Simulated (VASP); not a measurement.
Tl, 2 atoms in the cell. The structure is hexagonal, space group P6_3/mmc (No. 194). Conventional cell: a = 3.539 Å, b = 3.539 Å, c = 5.562 Å, α = 90.00°, β = 90.00°, γ = 120.00°. Within 4.5 Å of Tl (site symmetry -6m2) lie 12 Tl at 3.45 to 3.54 Å. 

* Program: VASP 6.6.1
* Task: single point
* Functional: r2SCAN
* Potentials or basis: VASP PAW PBE potentials, release 64 (Tl_d)
* Cutoff: 520 eV
* k mesh: 4 × 4 × 2
* Occupations: fermi-dirac, width 0.1 eV
* Spin: no spin polarisation
* Dipole correction: no
* Further INCAR settings: ALGO = Normal; EDIFF = 1e-06; NBANDS = 20

Potentials or basis: VASP PAW PBE potentials, release 64 (Tl_d).

The run is started by

```bash
$ cat potpaw_PBE.64/Tl_d/POTCAR > POTCAR
$ cp INCAR.step1 INCAR
$ mpirun -np 1 vasp_std > vasp.out
$ cp INCAR.step2 INCAR
$ mpirun -np 1 vasp_std > vasp.out
```

Hardware: 1 thread of Intel Xeon 8481C (shared host).

Estimate the wall time of this run.

Run time: 40 s on 1 thread of Intel Xeon 8481C (shared host), peak memory 0.18 GiB. Counts: k points 8.
